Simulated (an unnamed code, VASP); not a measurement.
# Lu in VASP and in the unnamed code

```
Lu
1.0
     0.00000    2.42769    2.42769
     2.42769    0.00000    2.42769
     2.42769    2.42769    0.00000
Lu
1
Direct
  0.00000 0.00000 0.00000
```

Alike in both runs: task relaxation of cell and atoms; functional PBE; k mesh 20 × 20 × 20; occupations gaussian, width 0.1 eV; no spin polarisation.

|  | VASP | unnamed code |
| --- | --- | --- |
| version | VASP 6.6.1 | unnamed code |
| potentials or method | VASP PAW PBE potentials, release 64 (Lu) | scalar-relativistic, plane waves, PAW |
| plane-wave cutoff (eV) | 600 | 420 |
| valence electrons in the cell | 25 | 25 |

```tsv
	VASP	unnamed code	unnamed code less VASP
gap on the k mesh at the Fermi level, each at its own relaxed structure (eV)	none	none	-
relaxed volume (Å³/atom)	29.04	28.91	-0.129
relaxed length of the cell vector where the two differ most in proportion (Å)	3.450	3.445	-0.0051
```

A gap of «none» marks a metal or a gap that the smearing closes.

Neither program's run includes spin-orbit coupling.

Time and hardware:

- unnamed code: 50 s of wall time on 1 thread of an Arm Neoverse N1, started by `dft run input.yaml --threads 1 --pin off --max-ram 2560MiB --backend cpu --events-out ev --progress --plain --runs-dir out`.

Each run was timed once on a host shared with other jobs, which can slow it. The unnamed code's time covers its whole relaxation, of 3 steps. The unnamed code was a development build. These times show the scale of the cost.
